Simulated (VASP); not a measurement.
# InGaAs2 (Pm) in VASP: single point with PBEsol

Aim: the single point of InGaAs2 with PBEsol.

All numbers are computed with VASP 6.6.1; they aren't measurements. Logs are shortened: lines on timing, memory, paths and dates and some standing lists are left out, and cuts for length are marked.

### Step 1. The cell of the first run

The structure is monoclinic, space group Pm (No. 6). The conventional cell has a = 6.570 Å, b = 3.989 Å, c = 7.374 Å, α = 90.00°, β = 90.00°, γ = 90.00°. Within 3.2 Å of Ga (site symmetry m) lie 4 As at 2.45 to 2.46 Å. Ga (site symmetry m) has 4 As at 2.45 to 2.74 Å within 3.2 Å. Within 3.2 Å of In (site symmetry m) lie 4 As at 2.46 to 2.74 Å. In (site symmetry m) has 4 As at 2.45 to 2.52 Å within 3.2 Å. As (site symmetry m) has 1 In at 2.45 Å and 3 Ga at 2.45 to 2.46 Å within 3.2 Å. Within 3.2 Å of As (site symmetry m) lie 3 In at 2.46 to 2.52 Å and 1 Ga at 2.74 Å. Within 3.2 Å of As (site symmetry m) lie 3 Ga at 2.45 to 2.46 Å and 1 In at 2.74 Å. Within 3.2 Å of As (site symmetry m) lie 1 Ga at 2.45 Å and 3 In at 2.46 to 2.52 Å.

### Step 2. Single point, PBEsol

The input, INCAR:

```
SYSTEM = InGaAs2
ALGO     = Normal         ! electronic algorithm
EDIFF    = 1E-6           ! SCF threshold, eV
ENCUT    = 400            ! plane-wave cutoff, eV
GGA      = PS             ! functional
GGA_COMPAT= .FALSE.      
ISIF     = 2              ! what is computed and relaxed
ISMEAR   = -1             ! smearing method
LASPH    = .TRUE.         ! aspherical terms in the spheres
LCHARG   = .FALSE.        ! write CHGCAR
LREAL    = .FALSE.        ! projectors in reciprocal space
LWAVE    = .FALSE.        ! write WAVECAR
NBANDS   = 46             ! bands
NELM     = 120            ! most SCF steps
PREC     = Accurate       ! precision mode
SIGMA    = 0.05           ! smearing width, eV
```

The input, KPOINTS:

```
k-points
0
G
  4 6 4
  0 0 0
```

The input, POSCAR:

```
InGaAs2
1.0
    0.0000000000      0.0000000000      6.5704770000
    3.9889250000      0.0000000000      0.0000000000
   -0.0000010000      7.3743970000      0.0000000000
Ga In As
2 2 4
Direct
    0.0004700000      0.0000000000      0.3122980000
    0.5004700000      0.5000010000      0.1561490000
    0.0004700000      0.5000000000      0.8017800000
    0.5004700000      0.0000000000      0.6245950000
    0.3745300000      0.0000000000      0.3122980000
    0.3745300000      0.5000000000      0.8017800000
    0.8745300000      0.5000010000      0.1561490000
    0.8745300000      0.0000000000      0.6245950000
```

Potentials or basis: VASP PAW PBE potentials, release 64 (Ga_d, In_d, As).

Run with:

```sh
cat potpaw_PBE.64/Ga_d/POTCAR potpaw_PBE.64/In_d/POTCAR potpaw_PBE.64/As/POTCAR > POTCAR
mpirun -np 1 vasp_std > vasp.out
```

OUTCAR:

```text
SYSTEM = InGaAs2
   EDIFF = 1E-6
   ENCUT = 400
   GGA = PS
   ISIF = 2
   ISMEAR = -1
   LASPH = .TRUE.
   LREAL = .FALSE.
   NELM = 120
   PREC = Accurate

 ion  position               nearest neighbor table
   1  0.000  0.000  0.312-   8 2.45   7 2.45   7 2.45   5 2.46
   2  0.500  0.500  0.156-   5 2.45   5 2.45   7 2.46   6 2.74
   3  0.000  0.500  0.802-   6 2.46   8 2.52   8 2.52   7 2.74
   4  0.500  0.000  0.625-   5 2.45   8 2.46   6 2.52   6 2.52
   5  0.375  0.000  0.312-   4 2.45   2 2.45   2 2.45   1 2.46
   6  0.375  0.500  0.802-   3 2.46   4 2.52   4 2.52   2 2.74
   7  0.875  0.500  0.156-   1 2.45   1 2.45   2 2.46   3 2.74
   8  0.875  0.000  0.625-   1 2.45   4 2.46   3 2.52   3 2.52

  LATTYP: Found a simple orthorhombic cell.
 ALAT       =     3.9889250000
 B/A-ratio  =     1.6471798793
 C/A-ratio  =     1.8487178877

  Lattice vectors:

 A1 = (  -3.9889250000,   0.0000000000,   0.0000000000)
 A2 = (   0.0000000000,   0.0000000000,   6.5704770000)
 A3 = (  -0.0000010000,   7.3743970000,   0.0000000000)

Analysis of symmetry for initial positions (statically):
=====================================================================
 Subroutine PRICEL returns:
 Original cell was already a primitive cell.

 Routine SETGRP: Setting up the symmetry group for a
 simple orthorhombic supercell.

 Subroutine GETGRP returns: Found  2 space group operations
 (whereof  2 operations were pure point group operations)
 out of a pool of  8 trial point group operations.

The static configuration has the point symmetry C_1h.

Analysis of symmetry for dynamics (positions and initial velocities):
=====================================================================
 Subroutine PRICEL returns:
 Original cell was already a primitive cell.

 Routine SETGRP: Setting up the symmetry group for a
 simple orthorhombic supercell.

 Subroutine GETGRP returns: Found  2 space group operations
 (whereof  2 operations were pure point group operations)
 out of a pool of  8 trial point group operations.

The dynamic configuration has the point symmetry C_1h.

 Subroutine INISYM returns: Found  2 space group operations
 (whereof  2 operations are pure point group operations),
 and found     1 'primitive' translations

[... 96 lines left out ...]
 SYSTEM =  InGaAs2
   PREC   = accura    normal or accurate (medium, high low for compatibility)
   ISTART =      0    job   : 0-new  1-cont  2-samecut
   ICHARG =      2    charge: 1-file 2-atom 10-const
   ISPIN  =      1    spin polarized calculation?
   LNONCOLLINEAR =      F non collinear calculations
   LSORBIT =      F    spin-orbit coupling
   LASPH  =      T    aspherical Exc in radial PAW
   ENCUT  =  400.0 eV  29.40 Ry    5.42 a.u.  10.71  6.50 12.03*2*pi/ulx,y,z
   NELM   =    120;   NELMIN=  2; NELMDL= -5     # of ELM steps
   EDIFF  = 0.1E-05   stopping-criterion for ELM
   LREAL  =      F    real-space projection
[... 7 lines left out ...]
   TEBEG  =    0.0;   TEEND  =   0.0 temperature during run
   PSTRESS=    0.0 pullay stress
   NELECT =      72.0000    total number of electrons
   NUPDOWN=      -1.0000    fix difference up-down
   EMIN   =  10.00;   EMAX   =-10.00  energy-range for DOS
   EFERMI =   0.00;   METHOD = LEGACY
   ISMEAR =    -1;   SIGMA  =   0.05  broadening in eV -4-tet -1-fermi 0-gaus
   EFERMI_NEDOS =   21; number of points for ismear=-14 and -15
   IALGO  =     38    algorithm
   IMIX   =      4    mixing-type and parameters
     AMIX     =   0.40;   BMIX     =  1.00
     AMIX_MAG =   1.60;   BMIX_MAG =  1.00
  volume/ion in A,a.u.               =      24.16       163.04
  Fermi-wavevector in a.u.,A,eV,Ry     =   1.177947  2.225998 18.878901  1.387560
  Thomas-Fermi vector in A             =   2.314285
   LORBIT       =      0    0 simple, 1 ext, 2 COOP (PROOUT), +10 PAW based schemes
   GGA     = PS    functional components
   LHFCALC =     F    Hartree Fock is set to
   AEXX    =    0.0000 exact exchange contribution
   IVDW    =     0    specifies the selected vdW correction
   LEPSILON=     F    determine dielectric tensor
   LRPA    =     F    only Hartree local field effects (RPA)
 non-spin polarized calculation
  energy-cutoff  :      400.00
  volume of cell :      193.28
 maximum number of plane-waves:      3537
 NGX is ok and might be reduce to    48
   NGX = 21   NGY = 13   NGZ = 25

 number of electron      72.0000017 magnetization

 Free energy of the ion-electron system (eV)
  ---------------------------------------------------
  ext. energy  EPLUGINS =         0.00000000
  ---------------------------------------------------
  free energy    TOTEN  =       -34.14965811 eV

  energy without entropy =      -34.14741407  energy(sigma->0) =      -34.14853609

 E-fermi :   4.8114     XC(G=0):  -9.6695

 val. band max:        4.8020215130   @ k =   0.0000   0.0000   0.0000
 cond. band min:       4.9826746705   @ k =   0.0000   0.0000   0.0000
 fundamental gap:      0.1806531575
 Fermi energy:         4.8114029533

 k-point     1 :       0.0000    0.0000    0.0000
  band No.  band energies     occupation
      1     -10.4444      2.00000
      2     -10.3884      2.00000
      3     -10.3588      2.00000
      4     -10.3533      2.00000
      5     -10.3347      2.00000
      6     -10.3096      2.00000
[... 1165 lines left out ...]
     45       9.7671      0.00000
     46       9.8779      0.00000

 [... further k-points ...]
[... 5 lines left out ...]
  --------------------------------------------------------------------------------------
  -------------------------------------------------------------------------------------
  Total        6.9818512      0.6644457      9.7250945     -0.0000001      0.8806821     -0.0000001
  in kB       57.8764501      5.5079598     80.6167203     -0.0000007      7.3004639     -0.0000010
  external PRESSURE =      48.0003768 kB  Pullay stress =       0.0000000 kB

 VOLUME and BASIS-vectors are now :
 -----------------------------------------------------------------------------
  energy-cutoff  :      400.00
  volume of cell :      193.28
      direct lattice vectors                 reciprocal lattice vectors
     0.000000000  0.000000000  6.570477000     0.000000000  0.000000000  0.152195952
     3.988925000  0.000000000  0.000000000     0.250694109  0.000000034  0.000000000
    -0.000001000  7.374397000  0.000000000     0.000000000  0.135604308  0.000000000

 POSITION                                       TOTAL-FORCE (eV/Angst)
 -----------------------------------------------------------------------------------
     -0.00000      2.30301      0.00309         0.000000     -0.058762      0.023617
      1.99447      1.15150      3.28833         0.000000     -0.867671     -0.066050
      1.99446      5.91264      0.00309        -0.000000      0.914215     -0.812201
     -0.00000      4.60601      3.28833        -0.000000      0.938457     -0.354230
     -0.00000      2.30301      2.46084         0.000000     -1.705523     -0.753729
      1.99446      5.91264      2.46084        -0.000000      1.764580      1.162532
      1.99447      1.15150      5.74608         0.000000     -0.478496     -0.008525
     -0.00000      4.60601      5.74608         0.000000     -0.506801      0.808586
 -----------------------------------------------------------------------------------
    total drift:                               -0.001867     -0.000293      0.000308

  FREE ENERGIE OF THE ION-ELECTRON SYSTEM (eV)
  ---------------------------------------------------
  free  energy   TOTEN  =       -34.1496581107 eV

  energy  without entropy=      -34.1474140652  energy(sigma->0) =      -34.14853609
```

Run time: 4.8 min. Hardware: 1 thread of Oxide Virtual Turin-like, shared host; peak memory 0.34 GiB.

What came out:

| Property | Result |
| --- | --- |
| Free energy | -34.1497 eV |
| Pressure | 4.8 GPa |
| Largest force | 2.113 eV/Å |
| Band gap on the k mesh | 0.01 eV |

Forces in eV/Å, atoms in the order of the input:
```
Ga   0.000 -0.059  0.024
Ga   0.000 -0.868 -0.066
In   0.000  0.914 -0.812
In   0.000  0.938 -0.354
As   0.000 -1.706 -0.754
As   0.000  1.765  1.163
As   0.000 -0.478 -0.009
As   0.000 -0.507  0.809
```

Stress tensor (GPa, compression positive):
```
5.79 0.00 0.00
0.00 0.55 0.73
0.00 0.73 8.06
```

Levels at points of the mesh, in eV from the valence-band top:
```tsv
k point	band 32	band 33	band 34	band 35	band 36	band 37	band 38	band 39	band 40	band 41
(0.00, 0.00, 0.00)	-1.40	-1.16	-0.42	-0.32	0.00	0.01	0.19	1.46	2.45	3.00
(0.50, 0.00, 0.00)	-2.05	-1.14	-1.09	-0.81	-0.76	0.65	0.90	1.35	1.62	2.81
(0.00, 0.50, 0.00)	-3.79	-2.45	-2.40	-2.34	-2.28	2.10	2.59	2.95	3.35	3.38
(0.50, 0.50, 0.00)	-3.42	-2.31	-2.04	-1.98	-1.70	1.69	1.85	2.30	2.40	3.38
(0.00, 0.00, 0.50)	-1.89	-1.42	-1.17	-0.96	-0.27	1.32	1.82	2.16	2.62	3.26
(0.50, 0.00, 0.50)	-2.26	-1.89	-1.75	-1.27	-1.15	1.68	1.74	2.33	2.39	3.46
(0.00, 0.50, 0.50)	-3.06	-2.58	-2.58	-1.62	-1.30	0.52	1.05	1.53	2.33	3.43
(0.50, 0.50, 0.50)	-2.46	-2.35	-2.25	-2.13	-2.04	0.48	0.92	1.02	1.41	2.52
```

Caveat: the stress differs along the axes, from 1 to 8 GPa; the smearing spreads over this small gap; semilocal functionals underestimate gaps, and a narrow one can read as zero; the PAW data sets were made with another functional, which shifts forces and pressure a little; spin-orbit coupling is left out, which moves the levels of the heavy elements. A k mesh can miss the band edges.

The gap in the log of VASP goes by the Fermi energy; the results here count the filled bands.